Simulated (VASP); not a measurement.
# SiGe2 (P-3m1) in VASP: single point with PBEsol

Aim: the single point of SiGe2 with PBEsol.

All numbers are computed with VASP 6.6.1; they aren't measurements. Logs are shortened: lines on timing, memory, paths and dates and some standing lists are left out, and cuts for length are marked.

## Step 1: The cell of the first run

It takes space group P-3m1 (No. 164, trigonal). Conventional cell: a = 3.842 Å, b = 3.842 Å, c = 9.765 Å, α = 90.00°, β = 90.00°, γ = 120.00°. Si (site symmetry 3m) has 1 Si at 2.34 Å and 3 Ge at 2.37 Å within 3.1 Å. Ge (site symmetry 3m) has 3 Si at 2.37 Å and 1 Ge at 2.44 Å within 3.1 Å. Within 3.2 Å of Ge (site symmetry 3m) lie 4 Ge at 2.39 to 2.44 Å.

## Step 2: Single point, PBEsol

INCAR reads:

```
PREC = Accurate
ENCUT = 410
EDIFF = 1E-6
ISMEAR = -1
SIGMA = 0.05
LREAL = False
LASPH = True
NELM = 120
ALGO = Normal
ISIF = 2
LWAVE = False
LCHARG = True
GGA = PS
LELF = True
LVHAR = True
NBANDS = 41
GGA_COMPAT = False
```

KPOINTS reads:

```
regular mesh
0
Gamma
  6 6 3
```

POSCAR reads:

```
SiGe2
1.0
    2.7163950000     -2.7163950000      0.0000000000
    0.0000000000      2.7163950000     -2.7163950000
    5.6380801375      5.6380801375      5.6380801375
Si Ge
2 4
Direct
    0.0000000000      0.0000000000      0.9967880000
    0.0000000000      0.0000000000      0.2366960000
    0.3333330000      0.6666670000      0.3211750000
    0.3333330000      0.6666670000      0.5714900000
    0.6666670000      0.3333330000      0.6619810000
    0.6666670000      0.3333330000      0.9123130000
```

Potentials or basis: VASP PAW PBE potentials, release 64 (Si, Ge_d).

Command:

```console
$ cat potpaw_PBE.64/Si/POTCAR potpaw_PBE.64/Ge_d/POTCAR > POTCAR
$ mpirun -np 1 vasp_std > vasp.out
```

OUTCAR:

```text
PREC = Accurate
   ENCUT = 410
   EDIFF = 1E-6
   ISMEAR = -1
   LREAL = False
   LASPH = True
   NELM = 120
   ISIF = 2
   GGA = PS

 ion  position               nearest neighbor table
   1  0.000  0.000  0.997-   2 2.34   6 2.37   6 2.37   6 2.37
   2  0.000  0.000  0.237-   1 2.34   3 2.37   3 2.37   3 2.37
   3  0.333  0.667  0.321-   2 2.37   2 2.37   2 2.37   4 2.44
   4  0.333  0.667  0.571-   5 2.39   5 2.39   5 2.39   3 2.44
   5  0.667  0.333  0.662-   4 2.39   4 2.39   4 2.39   6 2.44
   6  0.667  0.333  0.912-   1 2.37   1 2.37   1 2.37   5 2.44

  LATTYP: Found a hexagonal cell.
 ALAT       =     3.8415626498
 C/A-ratio  =     2.5420491986

  Lattice vectors:

 A1 = (   2.7163950000,  -2.7163950000,   0.0000000000)
 A2 = (   0.0000000000,   2.7163950000,  -2.7163950000)
 A3 = (   5.6380801375,   5.6380801375,   5.6380801375)

Analysis of symmetry for initial positions (statically):
=====================================================================
 Subroutine PRICEL returns:
 Original cell was already a primitive cell.

 Routine SETGRP: Setting up the symmetry group for a
 hexagonal supercell.

 Subroutine GETGRP returns: Found  6 space group operations
 (whereof  6 operations were pure point group operations)
 out of a pool of 24 trial point group operations.

The static configuration has the point symmetry C_3v.

Analysis of symmetry for dynamics (positions and initial velocities):
=====================================================================
 Subroutine PRICEL returns:
 Original cell was already a primitive cell.

 Routine SETGRP: Setting up the symmetry group for a
 hexagonal supercell.

 Subroutine GETGRP returns: Found  6 space group operations
 (whereof  6 operations were pure point group operations)
 out of a pool of 24 trial point group operations.

The dynamic configuration has the point symmetry C_3v.

 Subroutine INISYM returns: Found  6 space group operations
 (whereof  6 operations are pure point group operations),
 and found     1 'primitive' translations

----------------------------------------------------------------------------------------

                                     Primitive cell

  volume of cell :     124.8068

  direct lattice vectors                    reciprocal lattice vectors
     2.716395000 -2.716395000  0.000000000     0.245423315 -0.122711658 -0.122711658
     0.000000000  2.716395000 -2.716395000     0.122711658  0.122711658 -0.245423315
     5.638080138  5.638080138  5.638080138     0.059121780  0.059121780  0.059121780

  length of vectors
     3.841562650  3.841562650  9.765441255     0.300580947  0.300580947  0.102401927

  position of ions in fractional coordinates (direct lattice)
     0.000000000  0.000000000  0.996788000
     0.000000000  0.000000000  0.236696000
     0.333333000  0.666667000  0.321175000
     0.333333000  0.666667000  0.571490000
     0.666667000  0.333333000  0.661981000
     0.666667000  0.333333000  0.912313000

  ion indices of the primitive-cell ions
   primitive index   ion index
                 1           1
                 2           2
                 3           3
                 4           4
                 5           5
                 6           6

----------------------------------------------------------------------------------------

 KPOINTS: regular mesh

Automatic generation of k-mesh.
 Grid dimensions read from file:
 generate k-points for:    6    6    3

 Generating k-lattice:

  Cartesian coordinates                     Fractional coordinates (reciprocal lattice)
     0.040903886 -0.020451943 -0.020451943     0.166666667  0.000000000  0.000000000
     0.020451943  0.020451943 -0.040903886     0.000000000  0.166666667  0.000000000
     0.019707260  0.019707260  0.019707260     0.000000000  0.000000000  0.333333333

  Length of vectors
     0.050096824  0.050096824  0.034133976

  Shift w.r.t. Gamma in fractional coordinates (k-lattice)
     0.000000000  0.000000000  0.000000000

 Subroutine IBZKPT returns following result:
 ===========================================

 Found     17 irreducible k-points:

 Following reciprocal coordinates:
            Coordinates               Weight
  0.000000  0.000000  0.000000      1.000000
  0.166667  0.000000  0.000000      6.000000
  0.333333  0.000000  0.000000      6.000000
  0.500000  0.000000  0.000000      3.000000
  0.166667  0.166667  0.000000      6.000000
  0.333333  0.166667 -0.000000     12.000000
[... 9 lines left out ...]
 -0.166667  0.500000  0.333333     12.000000
  0.333333  0.333333  0.333333      4.000000
   k-points           NKPTS =     17   k-points in BZ     NKDIM =     17   number of bands    NBANDS=     41
   number of dos      NEDOS =    301   number of ions     NIONS =      6
   total plane-waves  NPLWV =  50176
   dimension x,y,z NGX =    28 NGY =   28 NGZ =   64
   dimension x,y,z NGXF=    56 NGYF=   56 NGZF=  128
   ions per type =               2   4
   NGX,Y,Z   is equivalent  to a cutoff of  12.12, 12.12, 10.90 a.u.
   NGXF,Y,Z  is equivalent  to a cutoff of  24.23, 24.23, 21.79 a.u.
 SYSTEM =  unknown system
   PREC   = accura    normal or accurate (medium, high low for compatibility)
   ISTART =      0    job   : 0-new  1-cont  2-samecut
   ICHARG =      2    charge: 1-file 2-atom 10-const
   ISPIN  =      1    spin polarized calculation?
   LNONCOLLINEAR =      F non collinear calculations
   LSORBIT =      F    spin-orbit coupling
   LASPH  =      T    aspherical Exc in radial PAW
   ENCUT  =  410.0 eV  30.13 Ry    5.49 a.u.   6.34  6.34 16.12*2*pi/ulx,y,z
   NELM   =    120;   NELMIN=  2; NELMDL= -5     # of ELM steps
   EDIFF  = 0.1E-05   stopping-criterion for ELM
   LREAL  =      F    real-space projection
   EDIFFG = 0.1E-04   stopping-criterion for IOM
   NSW    =      0    number of steps for IOM
   IBRION =     -1    ionic relax: 0-MD 1-quasi-New 2-CG
   NFREE  =      0    steps in history (QN), initial steepest desc. (CG)
   ISIF   =      2    stress and relaxation
   ISYM   =      2    0-nonsym 1-usesym 2-fastsym
   POTIM  = 0.5000    time-step for ionic-motion
   TEBEG  =    0.0;   TEEND  =   0.0 temperature during run
   PSTRESS=    0.0 pullay stress
   NELECT =      64.0000    total number of electrons
   NUPDOWN=      -1.0000    fix difference up-down
   EMIN   =  10.00;   EMAX   =-10.00  energy-range for DOS
   EFERMI =   0.00;   METHOD = LEGACY
   ISMEAR =    -1;   SIGMA  =   0.05  broadening in eV -4-tet -1-fermi 0-gaus
   EFERMI_NEDOS =   21; number of points for ismear=-14 and -15
   IALGO  =     38    algorithm
   IMIX   =      4    mixing-type and parameters
     AMIX     =   0.40;   BMIX     =  1.00
     AMIX_MAG =   1.60;   BMIX_MAG =  1.00
  volume/ion in A,a.u.               =      20.80       140.37
  Fermi-wavevector in a.u.,A,eV,Ry     =   1.310354  2.476210 23.361586  1.717028
  Thomas-Fermi vector in A             =   2.440890
   LORBIT       =      0    0 simple, 1 ext, 2 COOP (PROOUT), +10 PAW based schemes
   GGA     = PS    functional components
   LHFCALC =     F    Hartree Fock is set to
   AEXX    =    0.0000 exact exchange contribution
   IVDW    =     0    specifies the selected vdW correction
   LEPSILON=     F    determine dielectric tensor
   LRPA    =     F    only Hartree local field effects (RPA)
 non-spin polarized calculation
  energy-cutoff  :      410.00
  volume of cell :      124.81
 maximum number of plane-waves:      2373
 NGX is ok and might be reduce to    28
   NGX = 13   NGY = 13   NGZ = 33

 number of electron      64.0000020 magnetization

 Free energy of the ion-electron system (eV)
  ---------------------------------------------------
  ext. energy  EPLUGINS =         0.00000000
  ---------------------------------------------------
  free energy    TOTEN  =       -30.99924517 eV

  energy without entropy =      -30.99660280  energy(sigma->0) =      -30.99792398

 E-fermi :   5.8371     XC(G=0): -10.1599

 val. band max:        5.7725765408   @ k =   0.0000   0.0000   0.0000
 cond. band min:       5.9656376795   @ k =   0.5000   0.0000   0.0000
 fundamental gap:      0.1930611387
 Fermi energy:         5.8371418023

 k-point     1 :       0.0000    0.0000    0.0000
  band No.  band energies     occupation
      1     -19.0701      2.00000
      2     -19.0701      2.00000
      3     -19.0120      2.00000
      4     -19.0023      2.00000
      5     -18.9807      2.00000
      6     -18.9807      2.00000
[... 33 lines left out ...]
     40       9.2110      0.00000
     41       9.6464      0.00000

 k-point     2 :       0.1667    0.0000    0.0000
  band No.  band energies     occupation
      1     -19.0740      2.00000
      2     -19.0740      2.00000
      3     -19.0133      2.00000
      4     -18.9980      2.00000
      5     -18.9648      2.00000
      6     -18.9605      2.00000
[... 33 lines left out ...]
     40       9.9760      0.00000
     41      10.1745      0.00000

 k-point     3 :       0.3333    0.0000    0.0000
  band No.  band energies     occupation
      1     -19.0769      2.00000
      2     -19.0672      2.00000
      3     -19.0270      2.00000
      4     -18.9831      2.00000
      5     -18.9361      2.00000
      6     -18.9271      2.00000
[... 33 lines left out ...]
     40      10.7469      0.00000
     41      10.8521      0.00000

 k-point     4 :       0.5000    0.0000    0.0000
  band No.  band energies     occupation
      1     -19.0769      2.00000
      2     -19.0538      2.00000
      3     -19.0377      2.00000
      4     -18.9775      2.00000
      5     -18.9218      2.00000
      6     -18.9138      2.00000
[... 517 lines left out ...]
     40      10.5124      0.00000
     41      12.0009      0.00000

 k-point    16 :      -0.1667    0.5000    0.3333
  band No.  band energies     occupation
      1     -19.0872      2.00000
      2     -19.0564      2.00000
      3     -19.0357      2.00000
      4     -18.9531      2.00000
      5     -18.9213      2.00000
      6     -18.9152      2.00000
[... 33 lines left out ...]
     40      10.3313      0.00000
     41      11.6549      0.00000

 k-point    17 :       0.3333    0.3333    0.3333
  band No.  band energies     occupation
      1     -19.0942      2.00000
      2     -19.0470      2.00000
      3     -19.0468      2.00000
      4     -18.9136      2.00000
      5     -18.9094      2.00000
      6     -18.9093      2.00000
[... 33 lines left out ...]
     40      11.6825      0.00000
     41      12.3788      0.00000

------------------------ aborting loop because EDIFF is reached ----------------------------------------

  FORCE on cell =-STRESS in cart. coord.  units (eV):
  Direction    XX          YY          ZZ          XY          YZ          ZX
  --------------------------------------------------------------------------------------
  -------------------------------------------------------------------------------------
  Total        2.7926911      2.7926911      2.7926911     -1.5155951     -1.5155951     -1.5155951
  in kB       35.8504938     35.8504938     35.8504938    -19.4560842    -19.4560842    -19.4560842
  external PRESSURE =      35.8504938 kB  Pullay stress =       0.0000000 kB

 VOLUME and BASIS-vectors are now :
 -----------------------------------------------------------------------------
  energy-cutoff  :      410.00
  volume of cell :      124.81
      direct lattice vectors                 reciprocal lattice vectors
     2.716395000 -2.716395000  0.000000000     0.245423315 -0.122711658 -0.122711658
     0.000000000  2.716395000 -2.716395000     0.122711658  0.122711658 -0.245423315
     5.638080138  5.638080138  5.638080138     0.059121780  0.059121780  0.059121780

 POSITION                                       TOTAL-FORCE (eV/Angst)
 -----------------------------------------------------------------------------------
      5.61997      5.61997      5.61997         0.001019      0.001019      0.001019
      1.33451      1.33451      1.33451        -0.000923     -0.000923     -0.000923
      2.71627      2.71628     -0.00012         0.005145      0.005145      0.005145
      4.12757      4.12757      1.41118        -0.006647     -0.006647     -0.006647
      5.54323      2.82684      2.82684         0.007337      0.007337      0.007337
      6.95462      4.23823      4.23823        -0.005930     -0.005930     -0.005930
 -----------------------------------------------------------------------------------
    total drift:                               -0.000092     -0.000092     -0.000093

  FREE ENERGIE OF THE ION-ELECTRON SYSTEM (eV)
  ---------------------------------------------------
  free  energy   TOTEN  =       -30.9992451697 eV

  energy  without entropy=      -30.9966027983  energy(sigma->0) =      -30.99792398
```

Run time: 92 s. Hardware: 1 thread of Intel Xeon 8481C, shared host; peak memory 0.23 GiB.

Results:

* Free energy: -30.9992 eV
* Pressure: 3.6 GPa
* Largest force: 0.013 eV/Å
* Band gap on the k mesh: 0.19 eV (least direct gap 0.93 eV)

Forces in eV/Å, atoms in the order of the input:
```
Si   0.001  0.001  0.001
Si  -0.001 -0.001 -0.001
Ge   0.005  0.005  0.005
Ge  -0.007 -0.007 -0.007
Ge   0.007  0.007  0.007
Ge  -0.006 -0.006 -0.006
```

Stress tensor (GPa, compression positive):
```
 3.59 -1.95 -1.95
-1.95  3.59 -1.95
-1.95 -1.95  3.59
```

Caveat: the cell stands under pressure; the PAW data sets were made with another functional, which shifts forces and pressure a little.
